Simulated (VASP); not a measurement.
Input of a VASP 6.6.1 run:

INCAR

```
ALGO     = Normal         # electronic algorithm
EDIFF    = 1E-7           # SCF threshold, eV
EDIFFG   = -0.01          # ionic threshold
ENCUT    = 500            # plane-wave cutoff, eV
GGA      = PS             # functional
GGA_COMPAT= F            
IBRION   = 2              # ionic algorithm
ISIF     = 3              # what is computed and relaxed
ISMEAR   = 0              # smearing method
LASPH    = T              # aspherical terms in the spheres
LCHARG   = F              # write CHGCAR
LREAL    = F              # projectors in reciprocal space
LWAVE    = F              # write WAVECAR
NELM     = 120            # most SCF steps
NELMIN   = 4            
NSW      = 100            # ionic steps
PREC     = Accurate       # precision mode
SIGMA    = 0.1            # smearing width, eV
```

The input KPOINTS:

```
k-points
0
Gamma
  24 24 24
```

The input POSCAR:

```
Ta
1.0
   -1.6398797822      1.6398797822      1.6398797822
    1.6398797822     -1.6398797822      1.6398797822
    1.6398797822      1.6398797822     -1.6398797822
Ta
1
Direct
    0.0000000000      0.0000000000      0.0000000000
```

Potentials or basis: VASP PAW PBE potentials, release 64 (Ta_pv).

Command:

```console
$ cat potpaw_PBE.64/Ta_pv/POTCAR > POTCAR
$ mpirun -np 1 vasp_std > vasp.out
```

What does it give for the relaxed cell?

a = 2.842 Å, b = 2.842 Å, c = 2.842 Å, α = 109.47°, β = 109.47°, γ = 109.47°.

Estimate the space group after relaxing (to 0.1 Å).

Im-3m (No. 229).

Final structure:
```
CELL_PARAMETERS angstrom
-1.64088 1.64088 1.64088
1.64088 -1.64088 1.64088
1.64088 1.64088 -1.64088
ATOMIC_POSITIONS crystal
Ta 0.00000 0.00000 0.00000
```

The PBEsol cell relaxation behind this needed 76 s (wall time) on one MPI rank of Intel Xeon 8481C. The host was shared, so the time is rough.
